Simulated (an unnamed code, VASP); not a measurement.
# One calculation of AlCo4, two programs

```
Al Co
1.0
    -2.89500    2.89500    1.93878
     2.89500   -2.89500    1.93878
     2.89500    2.89500   -1.93878
Al Co
1 4
Direct
  0.00000 0.00000 0.00000
  0.69618 0.69618 0.39235
  0.30382 0.30382 0.60765
  0.30382 0.69618 0.00000
  0.69618 0.30382 0.00000
```

Alike in both runs: task single point; functional PBE; k mesh 6 × 6 × 6; occupations gaussian, width 0.1 eV; collinear spin.

|  | VASP | unnamed code |
| --- | --- | --- |
| version | VASP 6.6.1 | unnamed code |
| potentials or method | VASP PAW PBE potentials, release 64 (Al, Co) | scalar-relativistic, plane waves, PAW |
| plane-wave cutoff (eV) | 520 | 420 |
| valence electrons in the cell | 39 | 71 |

The unnamed code gave:

```
gap on the k mesh at the Fermi level (eV)                     : none
pressure (GPa)                                                : 16.1
traceless stress, the component that is largest in VASP (GPa) : 13.39
rms of the force components (eV/Å)                            : 0.482
net moment per atom (μB)                                      : 1.03
size of the moment on the site where the two differ most (μB) : 0.05
```

**Question.** Which values does VASP return?

**Answer.** gap on the k mesh at the Fermi level (eV): none; pressure (GPa): 15.3; traceless stress, the component that is largest in VASP (GPa): 12.93; rms of the force components (eV/Å): 0.467; net moment per atom (μB): 1.03; size of the moment on the site where the two differ most (μB): 0.03.

Site moments also hang on the region over which each program counts them. Atom by atom the forces differ by 0.015 eV/Å (rms over components). A gap of «none» marks a metal or a gap that the smearing closes. VASP's potentials hold 39 valence electrons a cell and the unnamed code's 71, so a difference there can come from the potentials and not from the codes. The unnamed code's warnings: seeded moment not kept.

Time and hardware:

|  | VASP | unnamed code |
| --- | --- | --- |
| wall time | not given | 56 s |
| run on | 1 core | 4 threads |
| processor | Intel Xeon 6975P-C (Granite Rapids) | AMD EPYC (Zen 3) |
| launch command | `mpirun -np 1 vasp_std > vasp.out` | `dft run input.yaml --threads 4 --pin off --max-ram 8192MiB --backend cpu --events-out ev --progress --plain --runs-dir out` |

Each time is that of a single run on a shared host, so it is rough. A run may also have computed things that aren't shown. The unnamed code was a development build. These times show the scale of the cost.
